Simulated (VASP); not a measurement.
# InSe in VASP: single point with PBE

Aim: the single point of InSe with PBE.

All numbers are computed with VASP 6.6.1; they aren't measurements. Logs are shortened: lines on timing, memory, paths and dates and some standing lists are left out, and cuts for length are marked.

**1. The cell of the first run**

The cell holds a slab with vacuum, 12 atoms: a = 4.050 Å, b = 4.050 Å, c = 38.941 Å, α = 90.00°, β = 90.00°, γ = 120.00°.

**2. Single point, PBE**

Contents of INCAR:

```
ALGO     = Normal         # electronic algorithm
DIPOL    = 0.5 0.5 0.505
EDIFF    = 1E-6           # SCF threshold, eV
ENCUT    = 400            # plane-wave cutoff, eV
GGA      = PE             # functional
GGA_COMPAT= F            
IDIPOL   = 3            
ISIF     = 2              # what is computed and relaxed
ISMEAR   = 0              # smearing method
LASPH    = T              # aspherical terms in the spheres
LCHARG   = F              # write CHGCAR
LDIPOL   = T            
LREAL    = F              # projectors in reciprocal space
LWAVE    = F              # write WAVECAR
NBANDS   = 69             # bands
NELM     = 120            # most SCF steps
NELMDL   = -8           
PREC     = Accurate       # precision mode
SIGMA    = 0.05           # smearing width, eV
```

Contents of KPOINTS:

```
k-points
0
Gamma
  15 15 1
```

Contents of POSCAR:

```
InSe
1.0
    4.0499987500      0.0000000000      0.0000000000
   -2.0249993800      3.5074018000      0.0000000000
    0.0000000000      0.0000000000     38.9412796480
Se In
6 6
Direct
    0.6666666669      0.3333333339      0.2182773673
    0.6666666669      0.3333333339      0.3469654811
    0.3333333339      0.6666666669      0.4356559431
    0.3333333339      0.6666666669      0.5657526887
    0.6666666669      0.3333333339      0.6655746655
    0.6666666669      0.3333333339      0.8044828988
    0.3333333339      0.6666666669      0.2421890073
    0.3333333339      0.6666666669      0.3230538410
    0.6666666669      0.3333333339      0.4595675832
    0.6666666669      0.3333333339      0.5325499503
    0.3333333339      0.6666666669      0.6987783311
    0.3333333339      0.6666666669      0.7712695839
```

Potentials or basis: VASP PAW PBE potentials, release 64 (Se, In_d).

Launch:

```bash
$ cat potpaw_PBE.64/Se/POTCAR potpaw_PBE.64/In_d/POTCAR > POTCAR
$ mpirun -np 1 vasp_std > vasp.out
```

OUTCAR:

```text
EDIFF = 1E-6
   ENCUT = 400
   GGA = PE
   ISIF = 2
   ISMEAR = 0
   LASPH = T
   LREAL = F
   NELM = 120
   NELMDL = -8
   PREC = Accurate

 ion  position               nearest neighbor table
   1  0.667  0.333  0.218-   7 2.52   7 2.52   7 2.52
   2  0.667  0.333  0.347-   8 2.52   8 2.52   8 2.52
   3  0.333  0.667  0.436-   9 2.52   9 2.52   9 2.52
   4  0.333  0.667  0.566-  10 2.67  10 2.67  10 2.67
   5  0.667  0.333  0.666-  11 2.67  11 2.67  11 2.67
   6  0.667  0.333  0.804-  12 2.67  12 2.67  12 2.67
   7  0.333  0.667  0.242-   1 2.52   1 2.52   1 2.52   8 3.15
   8  0.333  0.667  0.323-   2 2.52   2 2.52   2 2.52   7 3.15
   9  0.667  0.333  0.460-   3 2.52   3 2.52   3 2.52  10 2.84
  10  0.667  0.333  0.533-   4 2.67   4 2.67   4 2.67   9 2.84
  11  0.333  0.667  0.699-   5 2.67   5 2.67   5 2.67  12 2.82
  12  0.333  0.667  0.771-   6 2.67   6 2.67   6 2.67  11 2.82

  LATTYP: Found a hexagonal cell.
 ALAT       =     4.0499987500
 C/A-ratio  =     9.6151337449

  Lattice vectors:

 A1 = (   4.0499987500,   0.0000000000,   0.0000000000)
 A2 = (  -2.0249993800,   3.5074018000,   0.0000000000)
 A3 = (   0.0000000000,   0.0000000000,  38.9412796480)

Analysis of symmetry for initial positions (statically):
=====================================================================
 Subroutine PRICEL returns:
 Original cell was already a primitive cell.

 Routine SETGRP: Setting up the symmetry group for a
 hexagonal supercell.

 Subroutine GETGRP returns: Found  6 space group operations
 (whereof  6 operations were pure point group operations)
 out of a pool of 24 trial point group operations.

The static configuration has the point symmetry C_3v.

Analysis of symmetry for dynamics (positions and initial velocities):
=====================================================================
 Subroutine PRICEL returns:
 Original cell was already a primitive cell.

 Routine SETGRP: Setting up the symmetry group for a
 hexagonal supercell.

 Subroutine GETGRP returns: Found  6 space group operations
 (whereof  6 operations were pure point group operations)
 out of a pool of 24 trial point group operations.

The dynamic configuration has the point symmetry C_3v.

 Subroutine INISYM returns: Found  6 space group operations
 (whereof  6 operations are pure point group operations),
 and found     1 'primitive' translations

----------------------------------------------------------------------------------------

                                     Primitive cell

  volume of cell :     553.1598

  direct lattice vectors                    reciprocal lattice vectors
     4.049998750  0.000000000  0.000000000     0.246913656  0.142555666  0.000000000
    -2.024999380  3.507401800  0.000000000     0.000000000  0.285111332  0.000000000
     0.000000000  0.000000000 38.941279648     0.000000000  0.000000000  0.025679690

  length of vectors
     4.049998750  4.049998750 38.941279648     0.285111332  0.285111332  0.025679690

  position of ions in fractional coordinates (direct lattice)
     0.666666667  0.333333334  0.218277367
     0.666666667  0.333333334  0.346965481
     0.333333334  0.666666667  0.435655943
     0.333333334  0.666666667  0.565752689
     0.666666667  0.333333334  0.665574666
     0.666666667  0.333333334  0.804482899
     0.333333334  0.666666667  0.242189007
     0.333333334  0.666666667  0.323053841
     0.666666667  0.333333334  0.459567583
     0.666666667  0.333333334  0.532549950
     0.333333334  0.666666667  0.698778331
     0.333333334  0.666666667  0.771269584

  ion indices of the primitive-cell ions
   primitive index   ion index
                 1           1
                 2           2
                 3           3
                 4           4
                 5           5
                 6           6
                 7           7
                 8           8
                 9           9
                10          10
                11          11
                12          12

----------------------------------------------------------------------------------------

 KPOINTS: k-points

Automatic generation of k-mesh.
 Grid dimensions read from file:
 generate k-points for:   15   15    1

 Generating k-lattice:

  Cartesian coordinates                     Fractional coordinates (reciprocal lattice)
     0.016460910  0.009503711  0.000000000     0.066666667  0.000000000  0.000000000
     0.000000000  0.019007422  0.000000000     0.000000000  0.066666667  0.000000000
     0.000000000  0.000000000  0.025679690     0.000000000  0.000000000  1.000000000

  Length of vectors
     0.019007422  0.019007422  0.025679690

  Shift w.r.t. Gamma in fractional coordinates (k-lattice)
     0.000000000  0.000000000  0.000000000

 Subroutine IBZKPT returns following result:
 ===========================================

 Found     27 irreducible k-points:

 Following reciprocal coordinates:
            Coordinates               Weight
  0.000000  0.000000  0.000000      1.000000
  0.066667 -0.000000  0.000000      6.000000
  0.133333 -0.000000  0.000000      6.000000
  0.200000  0.000000  0.000000      6.000000
  0.266667 -0.000000  0.000000      6.000000
  0.333333 -0.000000  0.000000      6.000000
[... 16 lines left out ...]
  0.333333  0.200000  0.000000     12.000000
  0.400000  0.200000  0.000000      6.000000
 [... further k-points ...]
   k-points           NKPTS =     27   k-points in BZ     NKDIM =     27   number of bands    NBANDS=     69
   number of dos      NEDOS =    301   number of ions     NIONS =     12
   total plane-waves  NPLWV = 200704
   dimension x,y,z NGX =    28 NGY =   28 NGZ =  256
   dimension x,y,z NGXF=    56 NGYF=   56 NGZF=  512
   ions per type =               6   6
   NGX,Y,Z   is equivalent  to a cutoff of  11.49, 11.49, 10.93 a.u.
   NGXF,Y,Z  is equivalent  to a cutoff of  22.99, 22.99, 21.86 a.u.
 SYSTEM =  unknown system
   PREC   = accura    normal or accurate (medium, high low for compatibility)
   ISTART =      0    job   : 0-new  1-cont  2-samecut
   ICHARG =      2    charge: 1-file 2-atom 10-const
   ISPIN  =      1    spin polarized calculation?
   LNONCOLLINEAR =      F non collinear calculations
   LSORBIT =      F    spin-orbit coupling
   LASPH  =      T    aspherical Exc in radial PAW
   ENCUT  =  400.0 eV  29.40 Ry    5.42 a.u.   6.60  6.60 63.50*2*pi/ulx,y,z
   NELM   =    120;   NELMIN=  2; NELMDL= -8     # of ELM steps
   EDIFF  = 0.1E-05   stopping-criterion for ELM
   LREAL  =      F    real-space projection
   EDIFFG = 0.1E-04   stopping-criterion for IOM
   NSW    =      0    number of steps for IOM
   IBRION =     -1    ionic relax: 0-MD 1-quasi-New 2-CG
   NFREE  =      0    steps in history (QN), initial steepest desc. (CG)
   ISIF   =      2    stress and relaxation
   ISYM   =      2    0-nonsym 1-usesym 2-fastsym
   POTIM  = 0.5000    time-step for ionic-motion
   TEBEG  =    0.0;   TEEND  =   0.0 temperature during run
   PSTRESS=    0.0 pullay stress
   NELECT =     114.0000    total number of electrons
   NUPDOWN=      -1.0000    fix difference up-down
   EMIN   =  10.00;   EMAX   =-10.00  energy-range for DOS
   EFERMI =   0.00;   METHOD = LEGACY
   ISMEAR =     0;   SIGMA  =   0.05  broadening in eV -4-tet -1-fermi 0-gaus
   EFERMI_NEDOS =   21; number of points for ismear=-14 and -15
   IALGO  =     38    algorithm
   IMIX   =      4    mixing-type and parameters
     AMIX     =   0.40;   BMIX     =  1.00
     AMIX_MAG =   1.60;   BMIX_MAG =  1.00
  volume/ion in A,a.u.               =      46.10       311.08
  Fermi-wavevector in a.u.,A,eV,Ry     =   0.966999  1.827364 12.722644  0.935088
  Thomas-Fermi vector in A             =   2.096848
   LORBIT       =      0    0 simple, 1 ext, 2 COOP (PROOUT), +10 PAW based schemes
   GGA     = PE    functional components
   LHFCALC =     F    Hartree Fock is set to
   AEXX    =    0.0000 exact exchange contribution
   IVDW    =     0    specifies the selected vdW correction
   LEPSILON=     F    determine dielectric tensor
   LRPA    =     F    only Hartree local field effects (RPA)
 non-spin polarized calculation
 Gauss-broadening in eV      SIGMA  =   0.05
  energy-cutoff  :      400.00
  volume of cell :      553.16
 maximum number of plane-waves:     10207
 NGX is ok and might be reduce to    28

 dipolmoment           0.000000      0.000000     -0.000014 electrons x Angstroem

 number of electron     113.9999971 magnetization

 dipolmoment           0.000000      0.000000      0.050368 electrons x Angstroem

 Free energy of the ion-electron system (eV)
  ---------------------------------------------------
  ext. energy  EPLUGINS =         0.00000000
  ---------------------------------------------------
  free energy    TOTEN  =       -41.27156204 eV

  energy without entropy =      -41.27156202  energy(sigma->0) =      -41.27156203

 E-fermi :   0.7920     XC(G=0):  -5.9877

 val. band max:        0.6218969361   @ k =   0.1333  -0.0000   0.0000
 cond. band min:       0.9445498097   @ k =   0.0000   0.0000   0.0000
 fundamental gap:      0.3226528736
 Fermi energy:         0.7919559937

 k-point     1 :       0.0000    0.0000    0.0000
  band No.  band energies     occupation
      1     -14.5248      2.00000
      2     -14.3753      2.00000
      3     -14.3491      2.00000
      4     -14.3491      2.00000
      5     -14.2670      2.00000
      6     -14.1903      2.00000
[... 61 lines left out ...]
     68       5.0840      0.00000
     69       5.2385      0.00000
[... 1654 lines left out ...]
     68       4.9639      0.00000
     69       5.2121      0.00000

 [... further k-points ...]

------------------------ aborting loop because EDIFF is reached ----------------------------------------

 vacuum level on the upper side and lower side of the slab       (xc-potential included)         0.149        -0.491

  FORCE on cell =-STRESS in cart. coord.  units (eV):
  Direction    XX          YY          ZZ          XY          YZ          ZX
  --------------------------------------------------------------------------------------
  -------------------------------------------------------------------------------------
  Total       12.4459036     12.4459036      3.3643166     -0.0000000      0.0000000      0.0000000
  in kB       36.0484327     36.0484326      9.7444385     -0.0000001      0.0000000      0.0000000
  external PRESSURE =      27.2804346 kB  Pullay stress =       0.0000000 kB

 VOLUME and BASIS-vectors are now :
 -----------------------------------------------------------------------------
  energy-cutoff  :      400.00
  volume of cell :      553.16
      direct lattice vectors                 reciprocal lattice vectors
     4.049998750  0.000000000  0.000000000     0.246913656  0.142555666  0.000000000
    -2.024999380  3.507401800  0.000000000     0.000000000  0.285111332  0.000000000
     0.000000000  0.000000000 38.941279648     0.000000000  0.000000000  0.025679690

 POSITION                                       TOTAL-FORCE (eV/Angst)
 -----------------------------------------------------------------------------------
      2.02500      1.16913      8.50000        -0.000000     -0.000000     -2.065697
      2.02500      1.16913     13.51128         0.000000     -0.000000      2.052041
     -0.00000      2.33827     16.96500        -0.000000     -0.000000     -2.091514
     -0.00000      2.33827     22.03113         0.000000     -0.000000      0.013589
      2.02500      1.16913     25.91833        -0.000000      0.000000     -0.013546
      2.02500      1.16913     31.32759        -0.000000     -0.000000      0.013977
     -0.00000      2.33827      9.43115         0.000000     -0.000000      2.901264
     -0.00000      2.33827     12.58013        -0.000000     -0.000000     -2.939883
      2.02500      1.16913     17.89615        -0.000000      0.000000      2.139077
      2.02500      1.16913     20.73818         0.000000     -0.000000     -0.011156
     -0.00000      2.33827     27.21132         0.000000     -0.000000      0.014354
     -0.00000      2.33827     30.03422        -0.000000     -0.000000     -0.012506
 -----------------------------------------------------------------------------------
    total drift:                               -0.000004     -0.000006     -0.000202

  FREE ENERGIE OF THE ION-ELECTRON SYSTEM (eV)
  ---------------------------------------------------
  free  energy   TOTEN  =       -41.2715620446 eV

  energy  without entropy=      -41.2715620206  energy(sigma->0) =      -41.27156203

 vacuum level on the upper side and lower side of the slab         6.067         5.419
```

Wall time 29 min (1 thread of Oxide Virtual Turin-like, shared host); peak memory 0.75 GiB.

What came out:

```
Free energy            : -41.2716 eV
Largest force          : 2.940 eV/Å
Band gap on the k mesh : 0.32 eV (least direct gap 0.51 eV)
```

Forces in eV/Å, atoms in the order of the input:
```
Se   0.000  0.000 -2.066
Se   0.000  0.000  2.052
Se   0.000  0.000 -2.092
Se   0.000  0.000  0.014
Se   0.000  0.000 -0.014
Se   0.000  0.000  0.014
In   0.000  0.000  2.901
In   0.000  0.000 -2.940
In   0.000  0.000  2.139
In   0.000  0.000 -0.011
In   0.000  0.000  0.014
In   0.000  0.000 -0.013
```

Caveat: spin-orbit coupling is left out, which moves the levels of the heavy elements.
